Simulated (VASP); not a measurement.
Wanted: the native input for a VASP 6.6.1 run.

```
Task                   : relaxation of cell and atoms
Functional             : LDA
Potentials or basis    : VASP PAW LDA potentials, release 64 (Be)
Cutoff                 : 600 eV
k mesh                 : 15 × 15 × 15
Occupations            : fermi-dirac, width 0.08 eV
Spin                   : no spin polarisation
Dipole correction      : no
Further INCAR settings : ALGO = Normal; EDIFF = 1e-07; IBRION = 2; EDIFFG = -0.005; NSW = 60; ISIF = 3
```

The structure of Be lies in POSCAR:

```
Be
1.0
    0.0000000000      2.1133503223      2.1133503223
    2.1133503223      0.0000000000      2.1133503223
    2.1133503223      2.1133503223      0.0000000000
Be
2
Direct
   -0.1250000000     -0.1250000000     -0.1250000000
    0.1250000000      0.1250000000      0.1250000000
```

This isn't the form of Be at room conditions, which is hcp.

The input as run:

INCAR

```
ALGO = Normal
EDIFF = 1E-7
EDIFFG = -0.005
ENCUT = 600
GGA_COMPAT = F
IBRION = 2
ISIF = 3
ISMEAR = -1
LASPH = T
LCHARG = F
LREAL = F
LWAVE = F
NELM = 120
NELMIN = 4
NSW = 60
PREC = Accurate
SIGMA = 0.08
```

KPOINTS

```
k-points
0
Gamma
  15 15 15
```

Potentials or basis: VASP PAW LDA potentials, release 64 (Be).

Command:

```bash
$ cat potpaw_LDA.64/Be/POTCAR > POTCAR
$ mpirun -np 1 vasp_std > vasp.out
```

Results of the run:

```
Relaxed volume                        : 14.07 Å³/atom
Relaxed cell                          : a = 3.414 Å, b = 3.414 Å, c = 3.414 Å, α = 60.00°, β = 60.00°, γ = 60.00°
Space group after relaxing (to 0.1 Å) : Fd-3m (No. 227)
Energy gained by relaxing             : 399.3 meV/atom
Ionic steps                           : 7
Pressure after relaxing               : 0.0 GPa
Band gap on the k mesh                : zero (bands 2 and 3 overlap by 6.35 eV)
```

Caveat: the volume moved by over 15 % at a fixed basis, so the end points are rough.

Run time: 28 s on 1 thread of Intel(R) Xeon(R) Processor (Emerald Rapids), on a shared host, peak memory 0.13 GiB.
